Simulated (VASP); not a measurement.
# H14SO6 in VASP: notebook, part 2 of 2

VASP 6.6.1. Earlier steps stand in the parts before.

## (3) Single point, PBE+D3(BJ)

File INCAR:

```
  ALGO = Normal
  EDIFF = 1E-6
  ENCUT = 520
  GGA = PE
  GGA_COMPAT = F
  ISIF = 2
  ISMEAR = -1
  IVDW = 12
  LASPH = T
  LCHARG = F
  LREAL = F
  LWAVE = F
  NBANDS = 44
  NELECT = 65.0
  NELM = 120
  PREC = Accurate
  SIGMA = 0.05
```

File KPOINTS:

```
k-points
0
Gamma
  1 1 1
```

File POSCAR:

```
H14SO6
1.0
    6.2144650000      0.0000000000      0.0000000000
    0.0000000000      6.2144650000      0.0000000000
    0.0000000000      0.0000000000      6.2144650000
O H S
6 14 1
Direct
    0.7884829989      0.2561765172      0.1328513396
    0.7042440500      0.6832607473      1.1394222994
    0.2533122320      0.6014677048      0.5445842884
    0.3976689868      0.5041141916      0.9337408771
    0.1257228096      0.0889376640      0.8210038998
    0.1465130144      0.7821429520      0.1247734117
    0.7189677631      0.1202838861      0.0466170459
    0.8237716360      0.3986666592      0.0959052791
    0.6395884441      1.0269266944      1.0342805052
    0.6304645694      0.6611832233      1.0086467620
    0.5721651019      0.5349133031      0.4052963529
    0.3015706099      0.7505553575      0.5206884261
    0.2517191745      0.5507312375      0.9923943574
    0.3705870095      0.5452440395      0.7685939176
    0.0093330641      0.6260876841      0.9332259495
    0.2192143652      0.0461503927      0.9278353004
    0.0045860746      0.7066738649      0.0811011085
    0.0912387470      0.9693674355      0.2977408353
    0.7761247348      0.9513127840      0.4528949797
    0.9667927971      1.2566809854      0.6299657332
    0.6033986836      1.0774539723      0.6348897290
```

Potentials or basis: VASP PAW PBE potentials, release 64 (O, H, S).

Launch:

```
$ cat potpaw_PBE.64/O/POTCAR potpaw_PBE.64/H/POTCAR potpaw_PBE.64/S/POTCAR > POTCAR
$ mpirun -np 1 vasp_gam > vasp.out
```

OUTCAR:

```text
EDIFF = 1E-6
   ENCUT = 520
   GGA = PE
   ISIF = 2
   ISMEAR = -1
   IVDW = 12
   LASPH = T
   LREAL = F
   NELECT = 65.0
   NELM = 120
   PREC = Accurate
 IVDW          = 12

 ion  position               nearest neighbor table
   1  0.788  0.256  0.133-   8 0.94   7 1.09
   2  0.704  0.683  0.139-  10 0.94
   3  0.253  0.601  0.545-  12 0.99
   4  0.398  0.504  0.934-  13 1.02  14 1.07
   5  0.126  0.089  0.821-  16 0.92
   6  0.147  0.782  0.125-  17 1.04
   7  0.719  0.120  0.047-   9 0.77   1 1.09
   8  0.824  0.399  0.096-   1 0.94
   9  0.640  0.027  0.034-   7 0.77
  10  0.630  0.661  0.009-   2 0.94
  11  0.572  0.535  0.405-
  12  0.302  0.751  0.521-   3 0.99
  13  0.252  0.551  0.992-   4 1.02
  14  0.371  0.545  0.769-   4 1.07
  15  0.009  0.626  0.933-
  16  0.219  0.046  0.928-   5 0.92
  17  0.005  0.707  0.081-   6 1.04
  18  0.091  0.969  0.298-
  19  0.776  0.951  0.453-  21 1.75
  20  0.967  0.257  0.630-
  21  0.603  0.077  0.635-  19 1.75

  LATTYP: Found a simple cubic cell.
 ALAT       =     6.2144650000

  Lattice vectors:

 A1 = (   6.2144650000,   0.0000000000,   0.0000000000)
 A2 = (   0.0000000000,   6.2144650000,   0.0000000000)
 A3 = (   0.0000000000,   0.0000000000,   6.2144650000)

Analysis of symmetry for initial positions (statically):
=====================================================================
 Subroutine PRICEL returns:
 Original cell was already a primitive cell.

 Routine SETGRP: Setting up the symmetry group for a
 simple cubic supercell.

 Subroutine GETGRP returns: Found  1 space group operations
 (whereof  1 operations were pure point group operations)
 out of a pool of 48 trial point group operations.

[... 145 lines left out ...]
   IALGO  =     38    algorithm
   IMIX   =      4    mixing-type and parameters
     AMIX     =   0.40;   BMIX     =  1.00
     AMIX_MAG =   1.60;   BMIX_MAG =  1.00
  volume/ion in A,a.u.               =      11.43        77.12
  Fermi-wavevector in a.u.,A,eV,Ry     =   1.059194  2.001587 15.264268  1.121892
  Thomas-Fermi vector in A             =   2.194531
   LORBIT       =      0    0 simple, 1 ext, 2 COOP (PROOUT), +10 PAW based schemes
   GGA     = PE    functional components
   LHFCALC =     F    Hartree Fock is set to
   AEXX    =    0.0000 exact exchange contribution
   IVDW    =    12    specifies the selected vdW correction
   LEPSILON=     F    determine dielectric tensor
   LRPA    =     F    only Hartree local field effects (RPA)
 non-spin polarized calculation
  energy-cutoff  :      520.00
  volume of cell :      240.00
 maximum number of plane-waves:      3226
 NGX is ok and might be reduce to    48
   NGX = 23   NGY = 23   NGZ = 23

 number of electron      64.9999991 magnetization

 Free energy of the ion-electron system (eV)
  ---------------------------------------------------
  ext. energy  EPLUGINS =         0.00000000
  ---------------------------------------------------
  free energy    TOTEN  =       -84.90865860 eV

  energy without entropy =      -84.83842626  energy(sigma->0) =      -84.87354243

 E-fermi :   0.5117     XC(G=0):  -8.1851

 val. band max:        0.5114813798   @ k =   0.0000   0.0000   0.0000
 cond. band min:       1.5259115844   @ k =   0.0000   0.0000   0.0000
 fundamental gap:      1.0144302046
 Fermi energy:         0.5117186384

 k-point     1 :       0.0000    0.0000    0.0000
  band No.  band energies     occupation
      1     -22.5518      2.00000
      2     -20.9195      2.00000
      3     -19.8723      2.00000
      4     -19.7849      2.00000
      5     -19.4362      2.00000
      6     -19.2161      2.00000
[... 36 lines left out ...]
     43       6.8874      0.00000
     44       7.0914      0.00000

------------------------ aborting loop because EDIFF is reached ----------------------------------------

 Edisp (eV)   -0.97318

 E8    (eV) :    -0.2174

  FORCE on cell =-STRESS in cart. coord.  units (eV):
  Direction    XX          YY          ZZ          XY          YZ          ZX
  --------------------------------------------------------------------------------------
  -------------------------------------------------------------------------------------
  Total      38.61263    45.41239    40.01367     4.72531     1.76199     5.34630
  in kB     257.76785   303.16128   267.12083    31.54493    11.76260    35.69050
  external pressure =      276.02 kB  Pullay stress =        0.00 kB

 VOLUME and BASIS-vectors are now :
 -----------------------------------------------------------------------------
  energy-cutoff  :      520.00
  volume of cell :      240.00
      direct lattice vectors                 reciprocal lattice vectors
     6.214465000  0.000000000  0.000000000     0.160914898  0.000000000  0.000000000
     0.000000000  6.214465000  0.000000000     0.000000000  0.160914898  0.000000000
     0.000000000  0.000000000  6.214465000     0.000000000  0.000000000  0.160914898

 POSITION                                       TOTAL-FORCE (eV/Angst)
 -----------------------------------------------------------------------------------
      4.90000      1.59200      0.82560         2.040495      2.473844      2.547639
      4.37650      4.24610      0.86643         1.015064      0.190715      1.001294
      1.57420      3.73780      3.38430        -0.527620      0.377617      0.964361
      2.47130      3.13280      5.80270        -0.598329     -0.410553     -1.617720
      0.78130      0.55270      5.10210        -0.952054      0.822082     -1.346770
      0.91050      4.86060      0.77540         0.994444      0.712074      2.300830
[... 13 lines left out ...]
      6.00810      1.59513      3.91490        -0.342789      0.702450     -1.264138
      3.74980      0.48133      3.94550         0.238948     -1.703012     -2.678819
 -----------------------------------------------------------------------------------
    total drift:                               -0.000707      0.000855      0.000465

  FREE ENERGIE OF THE ION-ELECTRON SYSTEM (eV)
  ---------------------------------------------------
  free  energy   TOTEN  =       -85.8818393566 eV

  energy  without entropy=      -85.8116070163  energy(sigma->0) =      -85.84672319
```

OSZICAR:

```text
N       E                     dE             d eps       ncg     rms          rms(c)
DAV:   1     0.546034572417E+03    0.54603E+03   -0.34826E+04    88   0.135E+03
DAV:   2    -0.492846265366E+02   -0.59532E+03   -0.57231E+03   128   0.305E+02
DAV:   3    -0.103219658622E+03   -0.53935E+02   -0.53580E+02   112   0.105E+02
DAV:   4    -0.104025079201E+03   -0.80542E+00   -0.80446E+00    96   0.139E+01
DAV:   5    -0.104036859913E+03   -0.11781E-01   -0.11776E-01   112   0.165E+00    0.255E+01
DAV:   6    -0.854626185428E+02    0.18574E+02   -0.82002E+01   104   0.424E+01    0.939E+00
DAV:   7    -0.852009037238E+02    0.26171E+00   -0.56082E+00   104   0.118E+01    0.597E+00
DAV:   8    -0.850167215805E+02    0.18418E+00   -0.61954E-01   108   0.493E+00    0.376E+00
DAV:   9    -0.849085497714E+02    0.10817E+00   -0.43934E-01    96   0.395E+00    0.989E-01
DAV:  10    -0.849041984250E+02    0.43513E-02   -0.79505E-02   104   0.156E+00    0.523E-01
DAV:  11    -0.849065689495E+02   -0.23705E-02   -0.28349E-02    96   0.885E-01    0.259E-01
DAV:  12    -0.849079565958E+02   -0.13876E-02   -0.27082E-03   104   0.344E-01    0.111E-01
DAV:  13    -0.849084904542E+02   -0.53386E-03   -0.14415E-03    96   0.188E-01    0.558E-02
DAV:  14    -0.849086302674E+02   -0.13981E-03   -0.21713E-04   104   0.862E-02    0.444E-02
DAV:  15    -0.849086532574E+02   -0.22990E-04   -0.77445E-05    96   0.471E-02    0.170E-02
DAV:  16    -0.849086579599E+02   -0.47025E-05   -0.22876E-05   104   0.225E-02    0.570E-03
DAV:  17    -0.849086586038E+02   -0.64393E-06   -0.32029E-06    88   0.960E-03
   1 F= -.85881839E+02 E0= -.85846723E+02  d E =-.702323E-01
```

Run time: 35 s. Hardware: 1 thread of Intel Xeon (Emerald Rapids), shared host; peak memory 0.31 GiB.

What came out:

| Quantity | Value |
| --- | --- |
| Free energy | -85.8818 eV |
| Largest force | 5.361 eV/Å |
| Dispersion energy per atom | -0.046 eV |

Forces in eV/Å, atoms in the order of the input:
```
O    2.040  2.474  2.548
O    1.015  0.191  1.001
O   -0.528  0.378  0.964
O   -0.598 -0.411 -1.618
O   -0.952  0.822 -1.347
O    0.994  0.712  2.301
H    0.310  0.252 -0.777
H    0.344  2.353 -0.537
H   -3.362 -4.091 -0.841
H   -0.575 -0.103 -0.924
H    0.827 -0.052  1.246
H   -0.035 -0.272 -0.010
H    0.304  0.420 -0.184
H   -0.424 -0.420  0.277
H   -0.842 -2.001 -2.303
H    1.787 -1.248  2.367
H    0.431  0.755  0.196
H   -0.146  0.216  0.503
H   -0.488  1.025  1.080
H   -0.343  0.702 -1.264
S    0.239 -1.703 -2.679
```

Caveat: the k points lie up to 1.01 Å⁻¹ apart, too coarse for converged energies and pressures of a metal; the cell carries a net charge on a neutralising background, which shifts energy and pressure; the cell is charged against a uniform background, so pressure and absolute levels hang on convention; an odd number of electrons without spin polarisation forces a metal; a magnetic or distorted state may lie lower.
